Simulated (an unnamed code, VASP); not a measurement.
**Se: VASP beside the unnamed code**

```
CELL_PARAMETERS angstrom
4.52429 0.00000 0.00000
-2.26215 3.91815 0.00000
0.00000 0.00000 5.04427
ATOMIC_POSITIONS crystal
Se 0.21873 0.00000 0.33333
Se 0.00000 0.21873 0.66667
Se 0.78127 0.78127 0.00000
```

Alike in both runs: functional PBE; k mesh 9 × 9 × 6; occupations gaussian, width 0.02 eV; no spin polarisation.

The unnamed code relaxed the structure, and its values are those at the end. VASP's run is a single point on that final structure, the one shown.

|  | VASP | unnamed code |
| --- | --- | --- |
| version | VASP 6.6.1 | unnamed code |
| potentials or method | VASP PAW PBE potentials, release 64 (Se) | scalar-relativistic, plane waves, PAW |
| plane-wave cutoff (eV) | 520 | 420 |
| valence electrons in the cell | 18 | 48 |

The unnamed code gave:

| Item | Value |
| --- | --- |
| gap on the k mesh at the Fermi level (eV) | 1.04 |
| least direct gap on the mesh (eV) | 1.25 |
| pressure (GPa) | 0.0 |
| rms of the force components (eV/Å) | 0.003 |

**Question.** What did VASP give for the same quantities?

**Answer.** gap on the k mesh at the Fermi level (eV): 1.03; least direct gap on the mesh (eV): 1.24; pressure (GPa): 0.1; rms of the force components (eV/Å): 0.013.

VASP's potentials hold 18 valence electrons a cell and the unnamed code's 48, so a difference there can come from the potentials and not from the codes.
